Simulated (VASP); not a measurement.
# In2BiP (P-4m2) in VASP: single point with PBE

Aim: the single point of In2BiP with PBE.

Program: VASP 6.6.1. These are calculated values, not measurements. Logs are shortened: lines on timing, memory, paths and dates and some standing lists are left out, and cuts for length are marked.

**1. The cell of the first run**

It takes space group P-4m2 (No. 115, tetragonal). The conventional cell has a = 4.459 Å, b = 4.459 Å, c = 6.367 Å, α = 90.00°, β = 90.00°, γ = 90.00°. P (site symmetry -4m2) has 4 In at 2.63 Å within 3.5 Å. In (site symmetry 2mm) has 2 P at 2.63 Å and 2 Bi at 2.86 Å within 3.5 Å. Within 3.8 Å of Bi (site symmetry -4m2) lie 4 In at 2.86 Å.

**2. Single point, PBE, non-collinear spin, zero start, spin-orbit coupling**

The input, INCAR:

```
SYSTEM = In2BiP
PREC = Accurate ; ENCUT = 520
EDIFF = 1E-6 ; ISMEAR = -1
SIGMA = 0.02 ; LREAL = .False.
LASPH = .True. ; NELM = 150
ALGO = Normal ; ISIF = 2
LWAVE = .False. ; LCHARG = .True.
MAGMOM = 0 0 0 0 0 0 0 0 0 0 0 0 ; LORBIT = 11
LSORBIT = .True. ; GGA_COMPAT = .False.
LORBMOM = .True. ; GGA = PE
LVHAR = .True. ; NBANDS = 60
```

The input, KPOINTS:

```
Automatic mesh
0
Gamma
  6 6 4
  0 0 0
```

The input, POSCAR:

```
In2BiP
1.0
    4.4589491132      0.0000000000      0.0000000000
    0.0000000000      4.4589491132      0.0000000000
    0.0000000000      0.0000000000      6.3674688580
P In Bi
1 2 1
Direct
    0.0000000000      0.0000000000      0.0000000000
    0.0000000000      0.5000000000      0.7814219079
    0.5000000000      0.0000000000      0.2185780921
    0.5000000000      0.5000000000      0.5000000000
```

Potentials or basis: VASP PAW PBE potentials, release 64 (P, In_d, Bi_d).

Started as:

```sh
$ cat potpaw_PBE.64/P/POTCAR potpaw_PBE.64/In_d/POTCAR potpaw_PBE.64/Bi_d/POTCAR > POTCAR
$ mpirun -np 1 vasp_ncl > vasp.out
```

OUTCAR:

```text
SYSTEM = In2BiP
   PREC = Accurate
   ENCUT = 520
   EDIFF = 1E-6
   ISMEAR = -1
   LREAL = .False.
   LASPH = .True.
   NELM = 150
   ISIF = 2
   LORBIT = 11
   LSORBIT = .True.
   GGA = PE

 ion  position               nearest neighbor table
   1  0.000  0.000  0.000-   2 2.63   3 2.63   2 2.63   3 2.63
   2  0.000  0.500  0.781-   1 2.63   1 2.63   4 2.86   4 2.86
   3  0.500  0.000  0.219-   1 2.63   1 2.63   4 2.86   4 2.86
   4  0.500  0.500  0.500-   2 2.86   3 2.86   3 2.86   2 2.86

  LATTYP: Found a simple tetragonal cell.
 ALAT       =     4.4589491132
 C/A-ratio  =     1.4280200775

  Lattice vectors:

 A1 = (   4.4589491132,   0.0000000000,   0.0000000000)
 A2 = (   0.0000000000,   4.4589491132,   0.0000000000)
 A3 = (   0.0000000000,   0.0000000000,   6.3674688580)

Analysis of symmetry for initial positions (statically):
=====================================================================
 Subroutine PRICEL returns:
 Original cell was already a primitive cell.

 Routine SETGRP: Setting up the symmetry group for a
 simple tetragonal supercell.

 Subroutine GETGRP returns: Found  8 space group operations
 (whereof  8 operations were pure point group operations)
 out of a pool of 16 trial point group operations.

The static configuration has the point symmetry D_2d.

Analysis of symmetry for dynamics (positions and initial velocities):
=====================================================================
 Subroutine PRICEL returns:
 Original cell was already a primitive cell.

 Routine SETGRP: Setting up the symmetry group for a
 simple tetragonal supercell.

 Subroutine GETGRP returns: Found  8 space group operations
 (whereof  8 operations were pure point group operations)
 out of a pool of 16 trial point group operations.

The dynamic configuration has the point symmetry D_2d.

Analysis of structural, dynamic, and magnetic symmetry:
=====================================================================
 Subroutine PRICEL returns:
 Original cell was already a primitive cell.

 Routine SETGRP: Setting up the symmetry group for a
 simple tetragonal supercell.

 Subroutine GETGRP returns: Found  8 space group operations
 (whereof  8 operations were pure point group operations)
 out of a pool of 16 trial point group operations.

The overall configuration has the point symmetry D_2d.

 Subroutine INISYM returns: Found  8 space group operations
 (whereof  8 operations are pure point group operations),
 and found     1 'primitive' translations

----------------------------------------------------------------------------------------

                                     Primitive cell

  volume of cell :     126.5995

  direct lattice vectors                    reciprocal lattice vectors
     4.458949113  0.000000000  0.000000000     0.224268090  0.000000000  0.000000000
     0.000000000  4.458949113  0.000000000     0.000000000  0.224268090  0.000000000
     0.000000000  0.000000000  6.367468858     0.000000000  0.000000000  0.157048275

  length of vectors
     4.458949113  4.458949113  6.367468858     0.224268090  0.224268090  0.157048275

  position of ions in fractional coordinates (direct lattice)
     0.000000000  0.000000000  0.000000000
     0.000000000  0.500000000  0.781421908
     0.500000000  0.000000000  0.218578092
     0.500000000  0.500000000  0.500000000

  ion indices of the primitive-cell ions
   primitive index   ion index
                 1           1
                 2           2
                 3           3
                 4           4

----------------------------------------------------------------------------------------

 KPOINTS: Automatic mesh

Automatic generation of k-mesh.
 Grid dimensions read from file:
 generate k-points for:    6    6    4

 Generating k-lattice:

  Cartesian coordinates                     Fractional coordinates (reciprocal lattice)
     0.037378015  0.000000000  0.000000000     0.166666667  0.000000000  0.000000000
     0.000000000  0.037378015  0.000000000     0.000000000  0.166666667  0.000000000
[... 105 lines left out ...]
  free energy    TOTEN  =       -15.33664337 eV

  energy without entropy =      -15.33626714  energy(sigma->0) =      -15.33645525

 E-fermi :   5.1740     XC(G=0):  -8.8502

 val. band max:        5.1491010283   @ k =   0.0000   0.0000   0.0000
 cond. band min:       5.2140936573   @ k =   0.5000   0.0000   0.5000
 fundamental gap:      0.0649926291
 Fermi energy:         5.1739997295

 k-point     1 :       0.0000    0.0000    0.0000
  band No.  band energies     occupation
      1     -18.8611      1.00000
      2     -18.8611      1.00000
      3     -18.8417      1.00000
      4     -18.8417      1.00000
      5     -15.9173      1.00000
      6     -15.9173      1.00000
[... 1453 lines left out ...]
     57      10.7395      0.00000
     58      10.7913      0.00000

 [... further k-points ...]

 [bands above 58 left out]

------------------------ aborting loop because EDIFF is reached ----------------------------------------

  FORCE on cell =-STRESS in cart. coord.  units (eV):
  Direction    XX          YY          ZZ          XY          YZ          ZX
  --------------------------------------------------------------------------------------
  -------------------------------------------------------------------------------------
  Total        1.3310142      1.3310142      1.5476602      0.0000000      0.0000000      0.0000000
  in kB       16.8446274     16.8446274     19.5863871      0.0000000      0.0000000      0.0000000
  external PRESSURE =      17.7585473 kB  Pullay stress =       0.0000000 kB

 VOLUME and BASIS-vectors are now :
 -----------------------------------------------------------------------------
  energy-cutoff  :      520.00
  volume of cell :      126.60
      direct lattice vectors                 reciprocal lattice vectors
     4.458949113  0.000000000  0.000000000     0.224268090  0.000000000  0.000000000
     0.000000000  4.458949113  0.000000000     0.000000000  0.224268090  0.000000000
     0.000000000  0.000000000  6.367468858     0.000000000  0.000000000  0.157048275

 POSITION                                       TOTAL-FORCE (eV/Angst)
 -----------------------------------------------------------------------------------
      0.00000      0.00000      0.00000         0.000000      0.000000     -0.000000
      0.00000      2.22947      4.97568        -0.000000      0.000000      0.143915
      2.22947      0.00000      1.39179        -0.000000      0.000000     -0.143915
      2.22947      2.22947      3.18373        -0.000000      0.000000     -0.000000
 -----------------------------------------------------------------------------------
    total drift:                                0.000000      0.000000      0.000000

  FREE ENERGIE OF THE ION-ELECTRON SYSTEM (eV)
  ---------------------------------------------------
  free  energy   TOTEN  =       -15.3366433721 eV

  energy  without entropy=      -15.3362671373  energy(sigma->0) =      -15.33645525

 orbital moment (x)

 # of ion     p       d       tot
 ----------------------------------------
  1         0.000   0.000   0.000
  2         0.000  -0.000  -0.000
  3         0.000   0.000   0.000
  4         0.000   0.000   0.000
 ----------------------------------------
            0.000   0.000   0.000

 orbital moment (y)

 # of ion     p       d       tot
 ----------------------------------------
  1         0.000   0.000   0.000
  2        -0.000   0.000  -0.000
  3        -0.000   0.000  -0.000
  4         0.000   0.000   0.000
 ----------------------------------------
           -0.000   0.000  -0.000

 orbital moment (z)

 # of ion     p       d       tot
 ----------------------------------------
  1         0.000   0.000   0.000
  2         0.000   0.000   0.000
  3         0.000   0.000   0.000
  4         0.000   0.000   0.000
 ----------------------------------------
            0.000   0.000   0.000

 Spin-Orbit-Coupling matrix elements

 Ion:    1  E_soc:     -0.0018504
 l=   1
     0.0000000    -0.0002839    -0.0003574
    -0.0002839     0.0000000    -0.0002839
    -0.0003574    -0.0002839     0.0000000
 l=   2
     0.0000000     0.0000000     0.0000000     0.0000000     0.0000000
     0.0000000     0.0000000     0.0000000     0.0000000     0.0000000
     0.0000000     0.0000000     0.0000000     0.0000000     0.0000000
     0.0000000     0.0000000     0.0000000     0.0000000     0.0000000
     0.0000000     0.0000000     0.0000000     0.0000000     0.0000000
 l=   3
     0.0000000     0.0000000     0.0000000     0.0000000     0.0000000     0.0000000     0.0000000
     0.0000000     0.0000000     0.0000000     0.0000000     0.0000000     0.0000000     0.0000000
     0.0000000     0.0000000     0.0000000     0.0000000     0.0000000     0.0000000     0.0000000
     0.0000000     0.0000000     0.0000000     0.0000000     0.0000000     0.0000000     0.0000000
[... 49 lines left out ...]
 l=   2
     0.0000000    -0.0133509     0.0000000    -0.0133509    -0.0534206
    -0.0133509     0.0000000    -0.0401330    -0.0138043    -0.0136270
     0.0000000    -0.0401330     0.0000000    -0.0401330     0.0000000
    -0.0133509    -0.0138043    -0.0401330     0.0000000    -0.0136270
    -0.0534206    -0.0136270     0.0000000    -0.0136270     0.0000000
 l=   3
     0.0000000     0.0000000     0.0000000     0.0000000     0.0000000     0.0000000     0.0000000
     0.0000000     0.0000000     0.0000000     0.0000000     0.0000000     0.0000000     0.0000000
     0.0000000     0.0000000     0.0000000     0.0000000     0.0000000     0.0000000     0.0000000
     0.0000000     0.0000000     0.0000000     0.0000000     0.0000000     0.0000000     0.0000000
     0.0000000     0.0000000     0.0000000     0.0000000     0.0000000     0.0000000     0.0000000
     0.0000000     0.0000000     0.0000000     0.0000000     0.0000000     0.0000000     0.0000000
     0.0000000     0.0000000     0.0000000     0.0000000     0.0000000     0.0000000     0.0000000

 total charge

# of ion       s       p       d       tot
------------------------------------------
    1        1.052   1.417   0.000   2.469
    2        0.872   0.667   9.873  11.412
    3        0.872   0.667   9.873  11.412
    4        1.455   1.625   9.901  12.980
--------------------------------------------------
tot          4.250   4.377  29.647  38.273

 magnetization (x)

# of ion       s       p       d       tot
------------------------------------------
    1        0.000   0.000   0.000   0.000
    2       -0.000   0.000   0.000  -0.000
    3        0.000   0.000   0.000   0.000
    4        0.000   0.000   0.000   0.000
--------------------------------------------------
tot         -0.000   0.000   0.000  -0.000

 magnetization (y)

# of ion       s       p       d       tot
------------------------------------------
    1        0.000   0.000   0.000   0.000
    2        0.000  -0.000   0.000  -0.000
    3        0.000   0.000   0.000   0.000
    4        0.000   0.000   0.000   0.000
--------------------------------------------------
tot          0.000  -0.000   0.000  -0.000

 magnetization (z)

# of ion       s       p       d       tot
------------------------------------------
    1        0.000   0.000   0.000   0.000
    2       -0.000   0.000   0.000  -0.000
    3       -0.000   0.000   0.000  -0.000
    4        0.000   0.000  -0.000   0.000
--------------------------------------------------
tot         -0.000   0.000  -0.000  -0.000
```

Wall time 18 min (1 thread of Oxide Virtual Turin-like, shared host); peak memory 0.69 GiB.

Results:

| Quantity | Value |
| --- | --- |
| Free energy | -15.3366 eV |
| Pressure | 1.8 GPa |
| Largest force | 0.144 eV/Å |
| Net moment | 0.00 μB per cell |
| Valence electrons inside the program's atomic spheres | P 2.47; In 11.41; Bi 12.98 |

Forces on the atoms (eV/Å):
```
P    0.000  0.000  0.000
In   0.000  0.000  0.144
In   0.000  0.000 -0.144
Bi   0.000  0.000  0.000
```

Stress tensor (GPa, compression positive):
```
1.68 0.00 0.00
0.00 1.68 0.00
0.00 0.00 1.96
```

Moments on the atoms (μB; x, y, z):
```
P   0.00 0.00 0.00
In  0.00 0.00 0.00
In  0.00 0.00 0.00
Bi  0.00 0.00 0.00
```
